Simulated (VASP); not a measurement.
# Ag (Im-3m) in VASP: single point with PBE+D3(BJ)

Aim: the single point of Ag with PBE+D3(BJ).

Program: VASP 6.6.1. These are calculated values, not measurements. Logs are shortened: lines on timing, memory, paths and dates and some standing lists are left out, and cuts for length are marked.

## (1) The cell of the first run

Symmetry: Im-3m, No. 229, cubic system. Conventional cell: a = 3.242 Å, b = 3.242 Å, c = 3.242 Å, α = 90.00°, β = 90.00°, γ = 90.00°. Within 3.7 Å of Ag (site symmetry m-3m) lie 14 Ag at 2.81 to 3.24 Å.

This isn't the form of Ag at room conditions, which is fcc.

## (2) Single point, PBE+D3(BJ)

Input file INCAR:

```
SYSTEM = Ag
ALGO = Normal
EDIFF = 1E-6
ENCUT = 500
GGA = PE
GGA_COMPAT = .False.
ISIF = 2
ISMEAR = 0
IVDW = 12
LASPH = .True.
LCHARG = .False.
LREAL = .False.
LWAVE = .False.
NBANDS = 12
NELM = 120
PREC = Accurate
SIGMA = 0.1
```

Input file KPOINTS:

```
k-points
0
Gamma
  18 18 18
  0 0 0
```

Input file POSCAR:

```
Ag
1.0
   -1.6212080923      1.6212080923      1.6212080923
    1.6212080923     -1.6212080923      1.6212080923
    1.6212080923      1.6212080923     -1.6212080923
Ag
1
Direct
    0.0000000000      0.0000000000      0.0000000000
```

Potentials or basis: VASP PAW PBE potentials, release 64 (Ag).

Launch:

```console
$ cat potpaw_PBE.64/Ag/POTCAR > POTCAR
$ mpirun -np 1 vasp_std > vasp.out
```

OUTCAR:

```text
SYSTEM = Ag
   EDIFF = 1E-6
   ENCUT = 500
   GGA = PE
   ISIF = 2
   ISMEAR = 0
   IVDW = 12
   LASPH = .True.
   LREAL = .False.
   NELM = 120
   PREC = Accurate
 IVDW          = 12

 ion  position               nearest neighbor table
   1  0.000  0.000  0.000-

  LATTYP: Found a body centered cubic cell.
 ALAT       =     3.2424161846

  Lattice vectors:

 A1 = (  -1.6212080923,   1.6212080923,   1.6212080923)
 A2 = (   1.6212080923,  -1.6212080923,   1.6212080923)
 A3 = (   1.6212080923,   1.6212080923,  -1.6212080923)

Analysis of symmetry for initial positions (statically):
=====================================================================
 Subroutine PRICEL returns:
 Original cell was already a primitive cell.

 Routine SETGRP: Setting up the symmetry group for a
 body centered cubic supercell.

 Subroutine GETGRP returns: Found 48 space group operations
 (whereof 48 operations were pure point group operations)
 out of a pool of 48 trial point group operations.

The static configuration has the point symmetry O_h .

Analysis of symmetry for dynamics (positions and initial velocities):
=====================================================================
 Subroutine PRICEL returns:
 Original cell was already a primitive cell.

 Routine SETGRP: Setting up the symmetry group for a
 body centered cubic supercell.

 Subroutine GETGRP returns: Found 48 space group operations
 (whereof 48 operations were pure point group operations)
 out of a pool of 48 trial point group operations.

The dynamic configuration has the point symmetry O_h .

 Subroutine INISYM returns: Found 48 space group operations
 (whereof 48 operations are pure point group operations),
 and found     1 'primitive' translations

----------------------------------------------------------------------------------------

                                     Primitive cell

  volume of cell :      17.0442

  direct lattice vectors                    reciprocal lattice vectors
    -1.621208092  1.621208092  1.621208092     0.000000000  0.308411981  0.308411981
     1.621208092 -1.621208092  1.621208092     0.308411981  0.000000000  0.308411981
     1.621208092  1.621208092 -1.621208092     0.308411981  0.308411981  0.000000000

  length of vectors
     2.808014786  2.808014786  2.808014786     0.436160407  0.436160407  0.436160407

  position of ions in fractional coordinates (direct lattice)
     0.000000000  0.000000000  0.000000000

  ion indices of the primitive-cell ions
   primitive index   ion index
                 1           1

----------------------------------------------------------------------------------------

 KPOINTS: k-points

Automatic generation of k-mesh.
 Grid dimensions read from file:
 generate k-points for:   18   18   18

 Generating k-lattice:

  Cartesian coordinates                     Fractional coordinates (reciprocal lattice)
     0.000000000  0.017133999  0.017133999     0.055555556  0.000000000  0.000000000
     0.017133999  0.000000000  0.017133999     0.000000000  0.055555556  0.000000000
     0.017133999  0.017133999  0.000000000     0.000000000  0.000000000  0.055555556

  Length of vectors
     0.024231134  0.024231134  0.024231134

  Shift w.r.t. Gamma in fractional coordinates (k-lattice)
     0.000000000  0.000000000  0.000000000

 Subroutine IBZKPT returns following result:
 ===========================================

 Found    195 irreducible k-points:

 Following reciprocal coordinates:
            Coordinates               Weight
  0.000000  0.000000  0.000000      1.000000
  0.055556  0.000000  0.000000     12.000000
  0.111111  0.000000  0.000000     12.000000
  0.166667  0.000000  0.000000     12.000000
  0.222222  0.000000  0.000000     12.000000
  0.277778  0.000000  0.000000     12.000000
[... 16 lines left out ...]
  0.333333  0.111111  0.000000     48.000000
  0.388889  0.111111  0.000000     48.000000
 [... further k-points ...]
   k-points           NKPTS =    195   k-points in BZ     NKDIM =    195   number of bands    NBANDS=     12
   number of dos      NEDOS =    301   number of ions     NIONS =      1
   total plane-waves  NPLWV =   8000
   dimension x,y,z NGX =    20 NGY =   20 NGZ =   20
   dimension x,y,z NGXF=    40 NGYF=   40 NGZF=   40
   ions per type =               1
   NGX,Y,Z   is equivalent  to a cutoff of  11.84, 11.84, 11.84 a.u.
   NGXF,Y,Z  is equivalent  to a cutoff of  23.68, 23.68, 23.68 a.u.
 SYSTEM =  Ag
   PREC   = accura    normal or accurate (medium, high low for compatibility)
   ISTART =      0    job   : 0-new  1-cont  2-samecut
   ICHARG =      2    charge: 1-file 2-atom 10-const
   ISPIN  =      1    spin polarized calculation?
   LNONCOLLINEAR =      F non collinear calculations
   LSORBIT =      F    spin-orbit coupling
   LASPH  =      T    aspherical Exc in radial PAW
   ENCUT  =  500.0 eV  36.75 Ry    6.06 a.u.   5.12  5.12  5.12*2*pi/ulx,y,z
   NELM   =    120;   NELMIN=  2; NELMDL= -5     # of ELM steps
   EDIFF  = 0.1E-05   stopping-criterion for ELM
   LREAL  =      F    real-space projection
   EDIFFG = 0.1E-04   stopping-criterion for IOM
   NSW    =      0    number of steps for IOM
   IBRION =     -1    ionic relax: 0-MD 1-quasi-New 2-CG
   NFREE  =      0    steps in history (QN), initial steepest desc. (CG)
   ISIF   =      2    stress and relaxation
   ISYM   =      2    0-nonsym 1-usesym 2-fastsym
   POTIM  = 0.5000    time-step for ionic-motion
   TEBEG  =    0.0;   TEEND  =   0.0 temperature during run
   PSTRESS=    0.0 pullay stress
   NELECT =      11.0000    total number of electrons
   NUPDOWN=      -1.0000    fix difference up-down
   EMIN   =  10.00;   EMAX   =-10.00  energy-range for DOS
   EFERMI =   0.00;   METHOD = LEGACY
   ISMEAR =     0;   SIGMA  =   0.10  broadening in eV -4-tet -1-fermi 0-gaus
   EFERMI_NEDOS =   21; number of points for ismear=-14 and -15
   IALGO  =     38    algorithm
   IMIX   =      4    mixing-type and parameters
     AMIX     =   0.40;   BMIX     =  1.00
     AMIX_MAG =   1.60;   BMIX_MAG =  1.00
  volume/ion in A,a.u.               =      17.04       115.02
  Fermi-wavevector in a.u.,A,eV,Ry     =   1.414752  2.673494 27.232375  2.001523
  Thomas-Fermi vector in A             =   2.536262
   LORBIT       =      0    0 simple, 1 ext, 2 COOP (PROOUT), +10 PAW based schemes
   GGA     = PE    functional components
   LHFCALC =     F    Hartree Fock is set to
   AEXX    =    0.0000 exact exchange contribution
   IVDW    =    12    specifies the selected vdW correction
   LEPSILON=     F    determine dielectric tensor
   LRPA    =     F    only Hartree local field effects (RPA)
 non-spin polarized calculation
 Gauss-broadening in eV      SIGMA  =   0.10
  energy-cutoff  :      500.00
  volume of cell :       17.04
 maximum number of plane-waves:       446
   NGX = 11   NGY = 11   NGZ = 11

 number of electron      10.9999993 magnetization

 Free energy of the ion-electron system (eV)
  ---------------------------------------------------
  ext. energy  EPLUGINS =         0.00000000
  ---------------------------------------------------
  free energy    TOTEN  =        -2.66654936 eV

  energy without entropy =       -2.66361378  energy(sigma->0) =       -2.66508157

 E-fermi :   8.4584     XC(G=0): -12.2114

 val. band max:        8.4578173888   @ k =   0.2222   0.2222   0.0556
 cond. band min:       8.5708600683   @ k =   0.3889   0.1111   0.0000
 fundamental gap:      0.1130426794
 Fermi energy:         8.4583827400

 k-point     1 :       0.0000    0.0000    0.0000
  band No.  band energies     occupation
      1       0.6729      2.00000
      2       3.5140      2.00000
      3       3.5140      2.00000
      4       3.5140      2.00000
      5       4.8489      2.00000
      6       4.8489      2.00000
      7      26.4244      0.00000
      8      26.4244      0.00000
      9      26.4244      0.00000
     10      32.7675      0.00000
     11      32.7700      0.00000
     12      32.7875      0.00000

 k-point     2 :       0.0556    0.0000    0.0000
  band No.  band energies     occupation
      1       0.7754      2.00000
      2       3.4885      2.00000
      3       3.5179      2.00000
      4       3.5728      2.00000
      5       4.8206      2.00000
      6       4.8507      2.00000
      7      26.1807      0.00000
      8      26.3983      0.00000
      9      26.4980      0.00000
     10      31.2654      0.00000
     11      31.4817      0.00000
     12      32.0836      0.00000

 k-point     3 :       0.1111    0.0000    0.0000
  band No.  band energies     occupation
      1       1.0717      2.00000
      2       3.4158      2.00000
      3       3.5316      2.00000
      4       3.7451      2.00000
      5       4.7510      2.00000
      6       4.8565      2.00000
      7      25.3108      0.00000
      8      26.1896      0.00000
      9      26.7066      0.00000
     10      30.1472      0.00000
     11      30.2787      0.00000
     12      30.6716      0.00000
[... 286 lines left out ...]
 k-point    23 :       0.3333    0.1111    0.0000
  band No.  band energies     occupation
      1       2.3119      2.00000
      2       2.8775      2.00000
      3       4.5514      2.00000
      4       4.7531      2.00000
      5       5.1940      2.00000
      6       7.3865      2.00000
      7      15.2969      0.00000
      8      20.8793      0.00000
      9      23.0839      0.00000
     10      28.5369      0.00000
     11      31.5700      0.00000
     12      32.4032      0.00000

 k-point    24 :       0.3889    0.1111    0.0000
  band No.  band energies     occupation
      1       2.2305      2.00000
      2       2.8182      2.00000
      3       4.6755      2.00000
      4       4.7886      2.00000
      5       5.4113      2.00000
      6       8.5709      0.11168
      7      13.5362      0.00000
      8      20.4986      0.00000
      9      22.6247      0.00000
     10      28.7239      0.00000
     11      31.6226      0.00000
     12      32.4748      0.00000

 [... further k-points ...]

------------------------ aborting loop because EDIFF is reached ----------------------------------------

 Edisp (eV)   -0.58829

 E8    (eV) :    -0.2568

  FORCE on cell =-STRESS in cart. coord.  units (eV):
  Direction    XX          YY          ZZ          XY          YZ          ZX
  --------------------------------------------------------------------------------------
  -------------------------------------------------------------------------------------
  Total      -0.02078    -0.02078    -0.02078    -0.00000     0.00000     0.00000
  in kB      -1.95357    -1.95357    -1.95357    -0.00000     0.00000     0.00000
  external pressure =       -1.95 kB  Pullay stress =        0.00 kB

 VOLUME and BASIS-vectors are now :
 -----------------------------------------------------------------------------
  energy-cutoff  :      500.00
  volume of cell :       17.04
      direct lattice vectors                 reciprocal lattice vectors
    -1.621208092  1.621208092  1.621208092     0.000000000  0.308411981  0.308411981
     1.621208092 -1.621208092  1.621208092     0.308411981  0.000000000  0.308411981
     1.621208092  1.621208092 -1.621208092     0.308411981  0.308411981  0.000000000

 POSITION                                       TOTAL-FORCE (eV/Angst)
 -----------------------------------------------------------------------------------
      0.00000      0.00000      0.00000        -0.000000     -0.000000      0.000000
 -----------------------------------------------------------------------------------
    total drift:                                0.000000     -0.000000      0.000000

  FREE ENERGIE OF THE ION-ELECTRON SYSTEM (eV)
  ---------------------------------------------------
  free  energy   TOTEN  =        -3.2548390323 eV

  energy  without entropy=       -3.2519034480  energy(sigma->0) =       -3.25337124
```

It took 38 s on 1 thread of Intel Xeon (Emerald Rapids), shared host; peak memory 0.16 GiB.

What came out:

```
Free energy                : -3.2548 eV
Pressure                   : -0.2 GPa
Band gap on the k mesh     : zero (an odd number of electrons rules out a gap without spin polarisation)
Dispersion energy per atom : -0.588 eV
```

The gap in the log of VASP goes by the Fermi energy; the results here count the filled bands.